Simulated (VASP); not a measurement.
A run of VASP 6.6.1 is set up as follows.

INCAR

```
PREC     = Accurate       # precision mode
ENCUT    = 500            # plane-wave cutoff, eV
EDIFF    = 1E-6           # SCF threshold, eV
ISMEAR   = 1              # smearing method
SIGMA    = 0.1            # smearing width, eV
LREAL    = F              # projectors in reciprocal space
LASPH    = T              # aspherical terms in the spheres
NELM     = 120            # most SCF steps
ALGO     = Normal         # electronic algorithm
ISIF     = 2              # what is computed and relaxed
LWAVE    = F              # write WAVECAR
LCHARG   = T              # write CHGCAR
GGA      = CA             # functional
LELF     = T              # ELF
LVHAR    = T            
NBANDS   = 10             # bands
GGA_COMPAT= F
```

Contents of KPOINTS:

```
Automatic mesh
0
Gamma
  12 12 6
```

The input POSCAR:

```
Al
1.0
    2.8124550000      0.0000000000      0.0000000000
   -1.4062280000      2.4356580000      0.0000000000
    0.0000000000      0.0000000000      4.8668500000
Al
2
Direct
    0.6666666667      0.3333333333      0.7500000000
    0.3333333333      0.6666666667      0.2500000000
```

Potentials or basis: VASP PAW LDA potentials, release 64 (Al).

Launch:

```bash
$ cat potpaw_LDA.64/Al/POTCAR > POTCAR
$ mpirun -np 1 vasp_std > vasp.out
```

Q: Estimate the pressure.

A: -3.2 GPa.

Q: Estimate the band gap on the k mesh.

A: Zero (bands 3 and 4 overlap by 6.77 eV).

Stress tensor (GPa, compression positive):
```
-2.12  0.00  0.00
 0.00 -2.12  0.00
 0.00  0.00 -5.49
```

Caveat: the cell stands under tension.

The LDA single point behind this (2 atoms in its input) needed 23 s on one MPI rank of AMD EPYC 7R13. The host was shared, so the time is rough.
